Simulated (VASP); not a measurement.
# YNb6C (Pm-3m) in VASP: single point with PBE

Aim: the single point of YNb6C with PBE.

Program: VASP 6.6.1. These are calculated values, not measurements. Logs are shortened: lines on timing, memory, paths and dates and some standing lists are left out, and cuts for length are marked.

## (1) The cell of the first run

It takes space group Pm-3m (No. 221, cubic). Conventional cell: a = 6.321 Å, b = 6.321 Å, c = 6.321 Å, α = 90.00°, β = 90.00°, γ = 90.00°. Within 2.8 Å of Nb (site symmetry 4mm) lie 1 C at 2.10 Å and 1 Nb at 2.12 Å. Within 2.8 Å of C (site symmetry m-3m) lie 6 Nb at 2.10 Å.

The cell was generated, and may not be a known phase.

## (2) Single point, PBE, collinear spin

INCAR

```
PREC = Accurate
ENCUT = 520
EDIFF = 1E-6
ISMEAR = 0
SIGMA = 0.1
LREAL = F
LASPH = T
NELM = 150
ALGO = Normal
ISIF = 2
LWAVE = F
LCHARG = T
ISPIN = 2
MAGMOM = 0 1 1 1 1 1 1 0
LORBIT = 11
LMAXMIX = 4
GGA = PE
LELF = T
LVHAR = T
NBANDS = 60
```

KPOINTS

```
Automatic mesh
0
Gamma
  4 4 4
```

POSCAR

```
YNb6C
1.0
    6.3208375923      0.0000000000      0.0000000000
    0.0000000000      6.3208375923      0.0000000000
    0.0000000000      0.0000000000      6.3208375923
Y Nb C
1 6 1
Direct
    0.0000000000      0.0000000000      0.0000000000
    0.1675999724      0.5000000000      0.5000000000
    0.8324000276      0.5000000000      0.5000000000
    0.5000000000      0.1675999724      0.5000000000
    0.5000000000      0.8324000276      0.5000000000
    0.5000000000      0.5000000000      0.1675999724
    0.5000000000      0.5000000000      0.8324000276
    0.5000000000      0.5000000000      0.5000000000
```

Potentials or basis: VASP PAW PBE potentials, release 64 (Y_sv, Nb_sv, C).

Run with:

```console
> cat potpaw_PBE.64/Y_sv/POTCAR potpaw_PBE.64/Nb_sv/POTCAR potpaw_PBE.64/C/POTCAR > POTCAR
> mpirun -np 1 vasp_std > vasp.out
```

OUTCAR:

```text
PREC = Accurate
   ENCUT = 520
   EDIFF = 1E-6
   ISMEAR = 0
   LREAL = F
   LASPH = T
   NELM = 150
   ISIF = 2
   ISPIN = 2
   LORBIT = 11
   GGA = PE

 ion  position               nearest neighbor table
   1  0.000  0.000  0.000-
   2  0.168  0.500  0.500-   8 2.10   3 2.12   5 2.97   6 2.97   7 2.97   4 2.97
   3  0.832  0.500  0.500-   8 2.10   2 2.12   5 2.97   6 2.97   7 2.97   4 2.97
   4  0.500  0.168  0.500-   8 2.10   5 2.12   2 2.97   6 2.97   7 2.97   3 2.97
   5  0.500  0.832  0.500-   8 2.10   4 2.12   2 2.97   6 2.97   7 2.97   3 2.97
   6  0.500  0.500  0.168-   8 2.10   7 2.12   4 2.97   5 2.97   2 2.97   3 2.97
   7  0.500  0.500  0.832-   8 2.10   6 2.12   4 2.97   5 2.97   2 2.97   3 2.97
   8  0.500  0.500  0.500-   2 2.10   3 2.10   4 2.10   5 2.10   6 2.10   7 2.10

  LATTYP: Found a simple cubic cell.
 ALAT       =     6.3208375923

  Lattice vectors:

 A1 = (   6.3208375923,   0.0000000000,   0.0000000000)
 A2 = (   0.0000000000,   6.3208375923,   0.0000000000)
 A3 = (   0.0000000000,   0.0000000000,   6.3208375923)

Analysis of symmetry for initial positions (statically):
=====================================================================
 Subroutine PRICEL returns:
 Original cell was already a primitive cell.

 Routine SETGRP: Setting up the symmetry group for a
 simple cubic supercell.

 Subroutine GETGRP returns: Found 48 space group operations
 (whereof 48 operations were pure point group operations)
 out of a pool of 48 trial point group operations.

The static configuration has the point symmetry O_h .

Analysis of symmetry for dynamics (positions and initial velocities):
=====================================================================
 Subroutine PRICEL returns:
 Original cell was already a primitive cell.

 Routine SETGRP: Setting up the symmetry group for a
 simple cubic supercell.

 Subroutine GETGRP returns: Found 48 space group operations
 (whereof 48 operations were pure point group operations)
 out of a pool of 48 trial point group operations.

The dynamic configuration has the point symmetry O_h .

Analysis of structural, dynamic, and magnetic symmetry:
=====================================================================
 Subroutine PRICEL returns:
 Original cell was already a primitive cell.

 Routine SETGRP: Setting up the symmetry group for a
 simple cubic supercell.

 Subroutine GETGRP returns: Found 48 space group operations
 (whereof 48 operations were pure point group operations)
 out of a pool of 48 trial point group operations.

The overall configuration has the point symmetry O_h .

 Subroutine INISYM returns: Found 48 space group operations
 (whereof 48 operations are pure point group operations),
 and found     1 'primitive' translations

----------------------------------------------------------------------------------------

                                     Primitive cell

  volume of cell :     252.5363

  direct lattice vectors                    reciprocal lattice vectors
     6.320837592  0.000000000  0.000000000     0.158206881  0.000000000  0.000000000
     0.000000000  6.320837592  0.000000000     0.000000000  0.158206881  0.000000000
     0.000000000  0.000000000  6.320837592     0.000000000  0.000000000  0.158206881

  length of vectors
     6.320837592  6.320837592  6.320837592     0.158206881  0.158206881  0.158206881

  position of ions in fractional coordinates (direct lattice)
     0.000000000  0.000000000  0.000000000
     0.167599972  0.500000000  0.500000000
     0.832400028  0.500000000  0.500000000
     0.500000000  0.167599972  0.500000000
     0.500000000  0.832400028  0.500000000
     0.500000000  0.500000000  0.167599972
     0.500000000  0.500000000  0.832400028
     0.500000000  0.500000000  0.500000000

  ion indices of the primitive-cell ions
   primitive index   ion index
                 1           1
                 2           2
                 3           3
                 4           4
                 5           5
                 6           6
                 7           7
[... 45 lines left out ...]
   ions per type =               1   6   1
   NGX,Y,Z   is equivalent  to a cutoff of  12.62, 12.62, 12.62 a.u.
   NGXF,Y,Z  is equivalent  to a cutoff of  25.25, 25.25, 25.25 a.u.
 SYSTEM =  unknown system
   PREC   = accura    normal or accurate (medium, high low for compatibility)
   ISTART =      0    job   : 0-new  1-cont  2-samecut
   ICHARG =      2    charge: 1-file 2-atom 10-const
   ISPIN  =      2    spin polarized calculation?
   LNONCOLLINEAR =      F non collinear calculations
   LSORBIT =      F    spin-orbit coupling
   LASPH  =      T    aspherical Exc in radial PAW
   ENCUT  =  520.0 eV  38.22 Ry    6.18 a.u.  11.75 11.75 11.75*2*pi/ulx,y,z
   NELM   =    150;   NELMIN=  2; NELMDL= -5     # of ELM steps
   EDIFF  = 0.1E-05   stopping-criterion for ELM
   LREAL  =      F    real-space projection
   EDIFFG = 0.1E-04   stopping-criterion for IOM
   NSW    =      0    number of steps for IOM
   IBRION =     -1    ionic relax: 0-MD 1-quasi-New 2-CG
   NFREE  =      0    steps in history (QN), initial steepest desc. (CG)
   ISIF   =      2    stress and relaxation
   ISYM   =      2    0-nonsym 1-usesym 2-fastsym
   POTIM  = 0.5000    time-step for ionic-motion
   TEBEG  =    0.0;   TEEND  =   0.0 temperature during run
   PSTRESS=    0.0 pullay stress
   NELECT =      93.0000    total number of electrons
   NUPDOWN=      -1.0000    fix difference up-down
   EMIN   =  10.00;   EMAX   =-10.00  energy-range for DOS
   EFERMI =   0.00;   METHOD = LEGACY
   ISMEAR =     0;   SIGMA  =   0.10  broadening in eV -4-tet -1-fermi 0-gaus
   EFERMI_NEDOS =   21; number of points for ismear=-14 and -15
   IALGO  =     38    algorithm
   IMIX   =      4    mixing-type and parameters
     AMIX     =   0.40;   BMIX     =  1.00
     AMIX_MAG =   1.60;   BMIX_MAG =  1.00
  volume/ion in A,a.u.               =      31.57       213.02
  Fermi-wavevector in a.u.,A,eV,Ry     =   1.173441  2.217482 18.734723  1.376963
  Thomas-Fermi vector in A             =   2.309854
   LORBIT       =     11    0 simple, 1 ext, 2 COOP (PROOUT), +10 PAW based schemes
   GGA     = PE    functional components
   LHFCALC =     F    Hartree Fock is set to
   AEXX    =    0.0000 exact exchange contribution
   IVDW    =     0    specifies the selected vdW correction
   LEPSILON=     F    determine dielectric tensor
   LRPA    =     F    only Hartree local field effects (RPA)
 spin polarized calculation
 Gauss-broadening in eV      SIGMA  =   0.10
  energy-cutoff  :      520.00
  volume of cell :      252.54
 maximum number of plane-waves:      6859
 NGX is ok and might be reduce to    48

 number of electron      93.0000017 magnetization       0.0040314

 Free energy of the ion-electron system (eV)
  ---------------------------------------------------
  ext. energy  EPLUGINS =         0.00000000
  ---------------------------------------------------
  free energy    TOTEN  =       -60.89128326 eV

  energy without entropy =      -60.82518774  energy(sigma->0) =      -60.85823550

 E-fermi :   3.8956     XC(G=0):  -8.8868

 val. band max:        3.8613257768   @ k =   0.0000   0.0000   0.0000
 cond. band min:       3.8990740492   @ k =   0.5000   0.2500   0.2500
 fundamental gap:      0.0377482724
 Fermi energy:         3.8956397591

 spin component 1

 k-point     1 :       0.0000    0.0000    0.0000
  band No.  band energies     occupation
      1     -51.1055      1.00000
      2     -51.0097      1.00000
      3     -51.0097      1.00000
      4     -50.0682      1.00000
      5     -50.0682      1.00000
      6     -50.0682      1.00000
[... 599 lines left out ...]
     57       5.4362      0.00000
     58       5.6213      0.00000
 Fermi energy:         3.8956397591

 spin component 2

 k-point     1 :       0.0000    0.0000    0.0000
  band No.  band energies     occupation
      1     -51.1053      1.00000
      2     -51.0095      1.00000
      3     -51.0095      1.00000
      4     -50.0680      1.00000
      5     -50.0680      1.00000
      6     -50.0680      1.00000
[... 599 lines left out ...]
     57       5.4363      0.00000
     58       5.6208      0.00000
 [bands above 58 left out]

------------------------ aborting loop because EDIFF is reached ----------------------------------------

  FORCE on cell =-STRESS in cart. coord.  units (eV):
  Direction    XX          YY          ZZ          XY          YZ          ZX
  --------------------------------------------------------------------------------------
  -------------------------------------------------------------------------------------
  Total       -0.3328837     -0.3328837     -0.3328837      0.0000000      0.0000000     -0.0000000
  in kB       -2.1119283     -2.1119283     -2.1119283      0.0000000      0.0000000     -0.0000000
  external PRESSURE =      -2.1119283 kB  Pullay stress =       0.0000000 kB

 VOLUME and BASIS-vectors are now :
 -----------------------------------------------------------------------------
  energy-cutoff  :      520.00
  volume of cell :      252.54
      direct lattice vectors                 reciprocal lattice vectors
     6.320837592  0.000000000  0.000000000     0.158206881  0.000000000  0.000000000
     0.000000000  6.320837592  0.000000000     0.000000000  0.158206881  0.000000000
     0.000000000  0.000000000  6.320837592     0.000000000  0.000000000  0.158206881

 POSITION                                       TOTAL-FORCE (eV/Angst)
 -----------------------------------------------------------------------------------
      0.00000      0.00000      0.00000         0.000000     -0.000000      0.000000
      1.05937      3.16042      3.16042         0.032246     -0.000000      0.000000
      5.26147      3.16042      3.16042        -0.032246     -0.000000      0.000000
      3.16042      1.05937      3.16042         0.000000      0.032246      0.000000
      3.16042      5.26147      3.16042        -0.000000     -0.032246      0.000000
      3.16042      3.16042      1.05937         0.000000     -0.000000      0.032246
      3.16042      3.16042      5.26147         0.000000     -0.000000     -0.032246
      3.16042      3.16042      3.16042         0.000000     -0.000000      0.000000
 -----------------------------------------------------------------------------------
    total drift:                                0.000000     -0.000000      0.000000

  FREE ENERGIE OF THE ION-ELECTRON SYSTEM (eV)
  ---------------------------------------------------
  free  energy   TOTEN  =       -60.8912832575 eV

  energy  without entropy=      -60.8251877371  energy(sigma->0) =      -60.85823550

 total charge

# of ion       s       p       d       f       tot
--------------------------------------------------
    1        2.180   6.016   0.528   0.002   8.726
    2        2.157   5.964   2.893   0.000  11.013
    3        2.157   5.964   2.893   0.000  11.013
    4        2.157   5.964   2.893   0.000  11.013
    5        2.157   5.964   2.893   0.000  11.013
    6        2.157   5.964   2.893   0.000  11.013
    7        2.157   5.964   2.893   0.000  11.013
    8        0.898   1.619   0.000   0.000   2.518
--------------------------------------------------
tot         16.022  43.416  17.884   0.002  77.324

 magnetization (x)

# of ion       s       p       d       f       tot
--------------------------------------------------
    1       -0.000   0.000   0.000   0.000   0.000
    2        0.000   0.000   0.000   0.000   0.000
    3        0.000   0.000   0.000   0.000   0.000
    4        0.000   0.000   0.000   0.000   0.000
    5        0.000   0.000   0.000   0.000   0.000
    6        0.000   0.000   0.000   0.000   0.000
    7        0.000   0.000   0.000   0.000   0.000
    8       -0.000  -0.000   0.000   0.000  -0.000
--------------------------------------------------
tot          0.000   0.000   0.001   0.000   0.001
```

It took 16 min on 1 thread of Intel Xeon (Emerald Rapids), shared host; peak memory 0.55 GiB.

What came out:

| Quantity | Value |
| --- | --- |
| Free energy | -60.8913 eV |
| Pressure | -0.2 GPa |
| Largest force | 0.032 eV/Å |
| Net moment | 0.00 μB per cell |
| Valence electrons inside the program's atomic spheres | Y 8.73; Nb 11.01; C 2.52 |

Forces in eV/Å, atoms in the order of the input:
```
Y    0.000  0.000  0.000
Nb   0.032  0.000  0.000
Nb  -0.032  0.000  0.000
Nb   0.000  0.032  0.000
Nb   0.000 -0.032  0.000
Nb   0.000  0.000  0.032
Nb   0.000  0.000 -0.032
C    0.000  0.000  0.000
```
